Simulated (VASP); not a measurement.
# Mg27HO27 (a cell with a defect) in VASP: further runs

Mg27HO27 (a cell with a defect) is run at these levels: PBE, r2SCAN; tasks: single point.

Program: VASP 6.6.1. These are calculated values, not measurements. Logs are shortened: lines on timing, memory, paths and dates and some standing lists are left out, and cuts for length are marked.

### Step 1. The cell of the first run

The cell holds a defect, 55 atoms: a = 9.025 Å, b = 9.025 Å, c = 9.025 Å, α = 60.00°, β = 60.00°, γ = 60.00°.

### Step 2. Single point, PBE

File INCAR:

```
PREC = Accurate
ENCUT = 520
EDIFF = 1E-6
ISMEAR = -1
SIGMA = 0.01
LREAL = Auto
LASPH = T
NELM = 120
ALGO = Normal
ISIF = 2
LWAVE = F
LCHARG = F
GGA = PE
NBANDS = 142
NELECT = 216.0
GGA_COMPAT = F
```

File KPOINTS:

```
regular mesh
0
Gamma
  1 1 1
```

File POSCAR:

```
Mg27HO27
1.0
    0.0000000000      6.3815718500      6.3815718500
    6.3815718500      0.0000000000      6.3815718500
    6.3815718500      6.3815718500      0.0000000000
Mg O H
27 27 1
Direct
    0.0012615231      0.0014196346     -0.0013093169
    0.0004965078      0.0006464708      0.3344839720
    0.0005166439      0.0006719348      0.6674366598
    0.0016705915      0.3338226146     -0.0002341116
    0.0012017415      0.3336151422      0.3343535182
    0.0005160171      0.3341667304      0.6674316454
    0.0016733338      0.6675274682     -0.0002359137
    0.0004976047      0.6671634513      0.3344808380
   -0.0019636228      0.6672942184      0.6701648278
    0.3336645814      0.0018301917     -0.0002351302
    0.3334628286      0.0013562489      0.3343525780
    0.3340061900      0.0006713863      0.6674359547
    0.3339666230      0.3341203469      0.0005768171
    0.3334632204      0.3336144370      0.3343526564
    0.3285243118      0.3286794460      0.6712991095
    0.3336651299      0.6675258228     -0.0002336415
    0.3111235048      0.6813877681      0.3288884070
    0.3285248602      0.6742812118      0.6712999713
    0.6673748412      0.0018319154     -0.0002392044
    0.6670052614      0.0006501533      0.3344840504
    0.6671379090     -0.0018117010      0.6701664732
    0.6673733525      0.3338210476     -0.0002350518
    0.6812318504      0.3112745647      0.3288879369
    0.6741267827      0.3286802295      0.6713008332
    0.6659469798      0.6660996068      0.0046434485
    0.6812380401      0.6813970918      0.3288840977
    0.6671367337      0.6672964122      0.6701656113
    0.1670836003      0.1672366973      0.1669240784
    0.1672487633      0.1674017037      0.5007318064
    0.1671892952      0.1673508542      0.8334803125
    0.1670825817      0.5015409331      0.1669227465
    0.1667907257      0.5017545951      0.5009956912
    0.1691029303      0.5008248085      0.8320328635
    0.1642763765      0.8367780894      0.1649580268
    0.1667893937      0.8332490216      0.5009978067
    0.1671903138      0.8347618933      0.8334863455
    0.5013905782      0.1672357571      0.1669206310
    0.5015967187      0.1669418640      0.5009993737
    0.5006700661      0.1692592398      0.8320298078
    0.4997266465      0.4998817807      0.1757088263
    0.4999167251      0.5000629273      0.5027395406
    0.5006706929      0.5008266106      0.8320337254
    0.4997277434      0.8274714481      0.1757078861
    0.5015971888      0.8332509020      0.5009989036
    0.4996673351      0.8331806215      0.8367560729
    0.8366178624      0.1644304922      0.1649631195
    0.8330905966      0.1669435877      0.5009989036
    0.8346090313      0.1673510109      0.8334814094
    0.8273160005      0.4998791168      0.1757144676
    0.8330914585      0.5017577292      0.5009955345
    0.8330253306      0.4998288940      0.8367509017
    0.8366229552      0.8367832605      0.1649533257
    0.8338058593      0.8339558223      0.5010694975
    0.8330272894      0.8331827369      0.8367534873
    0.5441580980      0.5442974053      0.3700430012
```

Potentials or basis: VASP PAW PBE potentials, release 64 (Mg, O, H).

Started as:

```
$ cat potpaw_PBE.64/Mg/POTCAR potpaw_PBE.64/O/POTCAR potpaw_PBE.64/H/POTCAR > POTCAR
$ mpirun -np 1 vasp_gam > vasp.out
```

OUTCAR:

```text
PREC = Accurate
   ENCUT = 520
   EDIFF = 1E-6
   ISMEAR = -1
   LREAL = Auto
   LASPH = T
   NELM = 120
   ISIF = 2
   GGA = PE
   NELECT = 216.0

 ion  position               nearest neighbor table
   1  0.001  0.001  0.999-  52 2.10  34 2.10  46 2.10  30 2.12  48 2.12  36 2.12  12 3.00   3 3.00
                             6 3.00  22 3.01   4 3.01  10 3.01  19 3.01  16 3.01   7 3.01   8 3.02
   2  0.000  0.001  0.334-  35 2.12  47 2.12  28 2.13  53 2.13  34 2.13  46 2.13  17 2.84  23 2.84
                             3 3.01  11 3.01   5 3.01   8 3.01  20 3.01  10 3.01   4 3.01   9 3.02
   3  0.001  0.001  0.667-  36 2.12  48 2.12  29 2.13  35 2.13  47 2.13  54 2.14  24 2.95  18 2.95
                             1 3.00  19 3.00   7 3.00   2 3.01   5 3.01  11 3.01   9 3.01  21 3.01
   4  0.002  0.334  1.000-  51 2.12  28 2.12  30 2.12  33 2.13  46 2.13  49 2.18  23 2.94  15 2.96
                             9 2.99  10 3.00   6 3.00  13 3.00   1 3.01   7 3.01   2 3.01  25 3.01
   5  0.001  0.334  0.334-  29 2.12  49 2.12  31 2.13  28 2.13  47 2.14  50 2.14  24 3.00  11 3.00
                            14 3.00   6 3.01   3 3.01   2 3.01   8 3.01  13 3.01   4 3.02   7 3.02
   6  0.001  0.334  0.667-  30 2.12  48 2.12  29 2.13  50 2.13  32 2.13  51 2.14  24 2.95  15 2.95
                             1 3.00  22 3.00   4 3.00   8 3.01   5 3.01  14 3.01   9 3.01  27 3.01
   7  0.002  0.668  1.000-  54 2.12  31 2.12  36 2.12  33 2.13  52 2.13  49 2.18  26 2.94  18 2.96
                             9 2.99  16 3.00   3 3.00  13 3.00   1 3.01   4 3.01   8 3.01  25 3.01
   8  0.000  0.667  0.334-  32 2.12  50 2.12  31 2.13  53 2.13  34 2.13  52 2.13  26 2.84  17 2.84
                             6 3.01  14 3.01   5 3.01   2 3.01  20 3.01  16 3.01   7 3.01   9 3.02
   9  0.998  0.667  0.670-  51 2.12  54 2.12  33 2.13  53 2.13  35 2.14  32 2.14  17 2.96  21 2.99
[... 35 lines left out ...]
  27  0.667  0.667  0.670-  51 2.12  45 2.12  42 2.13  53 2.13  44 2.14  50 2.14  26 2.96  21 2.99
                             9 2.99  16 2.99  22 2.99  12 3.01   6 3.01  25 3.01  20 3.02   8 3.02
  28  0.167  0.167  0.167-  10 2.12   4 2.12   2 2.13  13 2.13  11 2.13   5 2.13
  29  0.167  0.167  0.501-  11 2.12   5 2.12  14 2.12  12 2.13   3 2.13   6 2.13
  30  0.167  0.167  0.833-  15 2.06   1 2.12   6 2.12  12 2.12   4 2.12  10 2.12
  31  0.167  0.502  0.167-  16 2.12   7 2.12   8 2.13  13 2.13   5 2.13  14 2.13
  32  0.167  0.502  0.501-  17 2.08  15 2.12   8 2.12   6 2.13   9 2.14  14 2.14
  33  0.169  0.501  0.832-   9 2.13  18 2.13  15 2.13  13 2.13   7 2.13   4 2.13
  34  0.164  0.837  0.165-  17 1.98   1 2.10   8 2.13   2 2.13  10 2.13  16 2.13
  35  0.167  0.833  0.501-  17 2.08  18 2.12   2 2.12   3 2.13   9 2.14  11 2.14
  36  0.167  0.835  0.833-  18 2.06   1 2.12   3 2.12  12 2.12   7 2.12  16 2.12
  37  0.501  0.167  0.167-  19 2.12  22 2.12  20 2.13  13 2.13  11 2.13  14 2.13
  38  0.502  0.167  0.501-  23 2.08  15 2.12  20 2.12  12 2.13  21 2.14  14 2.14
  39  0.501  0.169  0.832-  21 2.13  15 2.13  24 2.13  13 2.13  10 2.13  19 2.13
  40  0.500  0.500  0.176-  25 2.12  14 2.12  23 2.15  17 2.15  16 2.18  22 2.18
  41  0.500  0.500  0.503-  55 0.98  24 2.19  15 2.19  18 2.19  23 2.32  17 2.32  26 2.32
  42  0.501  0.501  0.832-  27 2.13  24 2.13  18 2.13  13 2.13  16 2.13  22 2.13
  43  0.500  0.827  0.176-  25 2.12  11 2.12  26 2.15  17 2.15  10 2.18  19 2.18
  44  0.502  0.833  0.501-  26 2.08  18 2.12  20 2.12  12 2.13  27 2.14  11 2.14
  45  0.500  0.833  0.837-  16 2.12  10 2.12  27 2.12  21 2.12  25 2.13  12 2.14
  46  0.837  0.164  0.165-  23 1.98   1 2.10  20 2.13   2 2.13  22 2.13   4 2.13
  47  0.833  0.167  0.501-  23 2.08  24 2.12   2 2.12   3 2.13  21 2.14   5 2.14
  48  0.835  0.167  0.833-  24 2.06   1 2.12   6 2.12   3 2.12  19 2.12  22 2.12
  49  0.827  0.500  0.176-  25 2.12   5 2.12  26 2.15  23 2.15   4 2.18   7 2.18
  50  0.833  0.502  0.501-  26 2.08  24 2.12   8 2.12   6 2.13  27 2.14   5 2.14
  51  0.833  0.500  0.837-  22 2.12   4 2.12  27 2.12   9 2.12  25 2.13   6 2.14
  52  0.837  0.837  0.165-  26 1.98   1 2.10  20 2.13   8 2.13  19 2.13   7 2.13
  53  0.834  0.834  0.501-   9 2.13  27 2.13  21 2.13   8 2.13   2 2.13  20 2.13
  54  0.833  0.833  0.837-  19 2.12   7 2.12  21 2.12   9 2.12  25 2.13   3 2.14
  55  0.544  0.544  0.370-  41 0.98  26 1.95  23 1.95  17 1.95

  LATTYP: Found a face centered cubic cell.
 ALAT       =    12.7631437000

  Lattice vectors:

 A1 = (   0.0000000000,   6.3815718500,   6.3815718500)
 A2 = (   6.3815718500,   0.0000000000,   6.3815718500)
 A3 = (   6.3815718500,   6.3815718500,   0.0000000000)

Analysis of symmetry for initial positions (statically):
=====================================================================
 Subroutine PRICEL returns:
 Original cell was already a primitive cell.

 Routine SETGRP: Setting up the symmetry group for a
 face centered cubic supercell.

 Subroutine GETGRP returns: Found  1 space group operations
 (whereof  1 operations were pure point group operations)
 out of a pool of 48 trial point group operations.

The static configuration has the point symmetry C_1 .

Analysis of symmetry for dynamics (positions and initial velocities):
[... 163 lines left out ...]

  Shift w.r.t. Gamma in fractional coordinates (k-lattice)
     0.000000000  0.000000000  0.000000000

 Subroutine IBZKPT returns following result:
 ===========================================

 Found      1 irreducible k-points:

 Following reciprocal coordinates:
            Coordinates               Weight
  0.000000  0.000000  0.000000      1.000000
   k-points           NKPTS =      1   k-points in BZ     NKDIM =      1   number of bands    NBANDS=    142
   number of dos      NEDOS =    301   number of ions     NIONS =     55
   total plane-waves  NPLWV = 343000
   dimension x,y,z NGX =    70 NGY =   70 NGZ =   70
   dimension x,y,z NGXF=   140 NGYF=  140 NGZF=  140
   ions per type =              27  27   1
   NGX,Y,Z   is equivalent  to a cutoff of  12.89, 12.89, 12.89 a.u.
   NGXF,Y,Z  is equivalent  to a cutoff of  25.79, 25.79, 25.79 a.u.
 SYSTEM =  unknown system
   PREC   = accura    normal or accurate (medium, high low for compatibility)
   ISTART =      0    job   : 0-new  1-cont  2-samecut
   ICHARG =      2    charge: 1-file 2-atom 10-const
   ISPIN  =      1    spin polarized calculation?
   LNONCOLLINEAR =      F non collinear calculations
   LSORBIT =      F    spin-orbit coupling
   LASPH  =      T    aspherical Exc in radial PAW
   ENCUT  =  520.0 eV  38.22 Ry    6.18 a.u.  16.78 16.78 16.78*2*pi/ulx,y,z
   NELM   =    120;   NELMIN=  2; NELMDL= -5     # of ELM steps
   EDIFF  = 0.1E-05   stopping-criterion for ELM
   LREAL  =      T    real-space projection
   EDIFFG = 0.1E-04   stopping-criterion for IOM
   NSW    =      0    number of steps for IOM
   IBRION =     -1    ionic relax: 0-MD 1-quasi-New 2-CG
   NFREE  =      0    steps in history (QN), initial steepest desc. (CG)
   ISIF   =      2    stress and relaxation
   ISYM   =      2    0-nonsym 1-usesym 2-fastsym
   POTIM  = 0.5000    time-step for ionic-motion
   TEBEG  =    0.0;   TEEND  =   0.0 temperature during run
   PSTRESS=    0.0 pullay stress
   NELECT =     216.0000    total number of electrons
   NUPDOWN=      -1.0000    fix difference up-down
   EMIN   =  10.00;   EMAX   =-10.00  energy-range for DOS
   EFERMI =   0.00;   METHOD = LEGACY
   ISMEAR =    -1;   SIGMA  =   0.01  broadening in eV -4-tet -1-fermi 0-gaus
   EFERMI_NEDOS =   21; number of points for ismear=-14 and -15
   IALGO  =     38    algorithm
   IMIX   =      4    mixing-type and parameters
     AMIX     =   0.40;   BMIX     =  1.00
     AMIX_MAG =   1.60;   BMIX_MAG =  1.00
  volume/ion in A,a.u.               =       9.45        63.77
  Fermi-wavevector in a.u.,A,eV,Ry     =   1.221673  2.308628 20.306500  1.492486
  Thomas-Fermi vector in A             =   2.356847
   LORBIT       =      0    0 simple, 1 ext, 2 COOP (PROOUT), +10 PAW based schemes
   GGA     = PE    functional components
   LHFCALC =     F    Hartree Fock is set to
   AEXX    =    0.0000 exact exchange contribution
   IVDW    =     0    specifies the selected vdW correction
   LEPSILON=     F    determine dielectric tensor
   LRPA    =     F    only Hartree local field effects (RPA)
 non-spin polarized calculation
  energy-cutoff  :      520.00
  volume of cell :      519.77
 maximum number of plane-waves:      7034
 NGX is ok and might be reduce to    70

 number of electron     216.0000001 magnetization

 Free energy of the ion-electron system (eV)
  ---------------------------------------------------
  ext. energy  EPLUGINS =         0.00000000
  ---------------------------------------------------
  free energy    TOTEN  =      -326.13561580 eV

  energy without entropy =     -326.13561580  energy(sigma->0) =     -326.13561580

 E-fermi :   3.3874     XC(G=0): -10.9128

 val. band max:        3.0758687350   @ k =   0.0000   0.0000   0.0000
 cond. band min:       7.3532271673   @ k =   0.0000   0.0000   0.0000
 fundamental gap:      4.2773584323
 Fermi energy:         3.3874263594

 k-point     1 :       0.0000    0.0000    0.0000
  band No.  band energies     occupation
      1     -16.6938      2.00000
      2     -13.9600      2.00000
      3     -13.2093      2.00000
      4     -13.2028      2.00000
      5     -13.2028      2.00000
      6     -13.1220      2.00000
[... 112 lines left out ...]
    119      11.8723      0.00000
    120      11.8723      0.00000
 [bands above 120 left out]

------------------------ aborting loop because EDIFF is reached ----------------------------------------

  FORCE on cell =-STRESS in cart. coord.  units (eV):
  Direction    XX          YY          ZZ          XY          YZ          ZX
  --------------------------------------------------------------------------------------
  -------------------------------------------------------------------------------------
  Total       -4.2962839     -4.3031735     -4.3239105     -1.7495759      1.7490989      1.7490347
  in kB      -13.2431277    -13.2643647    -13.3282857     -5.3929994      5.3915291      5.3913313
  external PRESSURE =     -13.2785927 kB  Pullay stress =       0.0000000 kB

 VOLUME and BASIS-vectors are now :
 -----------------------------------------------------------------------------
  energy-cutoff  :      520.00
  volume of cell :      519.77
      direct lattice vectors                 reciprocal lattice vectors
     0.000000000  6.381571850  6.381571850    -0.078350603  0.078350603  0.078350603
     6.381571850  0.000000000  6.381571850     0.078350603 -0.078350603  0.078350603
     6.381571850  6.381571850  0.000000000     0.078350603  0.078350603 -0.078350603

 POSITION                                       TOTAL-FORCE (eV/Angst)
 -----------------------------------------------------------------------------------
      6.38228      6.38127      0.01711         0.000293      0.000117      0.001389
      2.13866      2.13770      0.00729        -0.003622     -0.004566     -0.000596
      4.26358      4.26259      0.00759         0.004403      0.004200     -0.000286
      8.51039      6.39074      2.14097        -0.008583      0.000149     -0.004810
      4.26269      2.14137      2.13666        -0.000894      0.006837      0.000579
      6.39177      4.26256      2.13580        -0.000832      0.004521     -0.004109
[... 47 lines left out ...]
     10.65682     10.65583     10.63304         0.000393     -0.000355     -0.008388
      5.83493      5.83404      6.94606        -0.073919     -0.073980      0.074096
 -----------------------------------------------------------------------------------
    total drift:                               -0.006099     -0.008447      0.004061

  FREE ENERGIE OF THE ION-ELECTRON SYSTEM (eV)
  ---------------------------------------------------
  free  energy   TOTEN  =      -326.1356158023 eV

  energy  without entropy=     -326.1356158023  energy(sigma->0) =     -326.13561580
```

Wall time 7.7 min (1 thread of Intel Xeon (Emerald Rapids), shared host); peak memory 0.68 GiB.

Results:

- Free energy: -326.1356 eV
- Largest force: 0.128 eV/Å

Forces in eV/Å, atoms in the order of the input:
```
Mg   0.000  0.000  0.001
Mg  -0.004 -0.005 -0.001
Mg   0.004  0.004  0.000
Mg  -0.009  0.000 -0.005
Mg  -0.001  0.007  0.001
Mg  -0.001  0.005 -0.004
Mg   0.005  0.000  0.009
Mg   0.001 -0.004  0.004
Mg   0.000 -0.001 -0.001
Mg   0.000 -0.009 -0.005
Mg   0.007 -0.001  0.001
Mg   0.004 -0.001 -0.004
Mg   0.001  0.000  0.000
Mg   0.000  0.000 -0.007
Mg   0.003  0.004 -0.004
Mg   0.004 -0.010  0.000
Mg   0.005 -0.015 -0.005
Mg   0.004  0.003 -0.002
Mg  -0.001  0.005  0.009
Mg  -0.004  0.000  0.005
Mg  -0.001  0.000  0.000
Mg  -0.010  0.004  0.000
Mg  -0.015  0.005 -0.005
Mg   0.003  0.004 -0.002
Mg  -0.005 -0.005  0.005
Mg   0.004  0.005  0.015
Mg   0.000  0.000  0.002
O    0.003  0.003  0.002
O   -0.003 -0.003  0.006
O   -0.002 -0.001  0.005
O   -0.003  0.007 -0.003
O   -0.002  0.005  0.004
O   -0.002  0.000  0.000
O    0.003 -0.001  0.002
O   -0.004  0.003  0.001
O   -0.003 -0.001  0.000
O    0.006 -0.004 -0.003
O    0.005 -0.002  0.004
O    0.000 -0.002  0.000
O    0.004  0.003  0.000
O    0.074  0.072 -0.076
O    0.000 -0.001  0.001
O   -0.004  0.003 -0.005
O   -0.003  0.001 -0.004
O   -0.003  0.005  0.002
O   -0.001  0.002  0.002
O    0.003 -0.004  0.001
O   -0.002 -0.002  0.000
O    0.003 -0.003 -0.006
O    0.002 -0.002 -0.004
O    0.005 -0.003  0.001
O    0.000  0.001  0.004
O    0.001  0.002 -0.003
O    0.000  0.000 -0.008
H   -0.074 -0.074  0.074
```

Levels at points of the mesh, in eV from the Fermi level:
```csv
k point,band 106,band 107,band 108,band 109,band 110,band 111
"(0.00, 0.00, 0.00)",-0.33,-0.31,-0.31,3.97,6.12,7.03
```

Caveat: the k points lie up to 0.85 Å⁻¹ apart, too coarse for converged energies, forces and pressures; the cell carries a net charge on a neutralising background, which shifts energy and pressure; the cell is charged against a uniform background, so pressure and absolute levels hang on convention.

(Continued in part 2 of 3.)
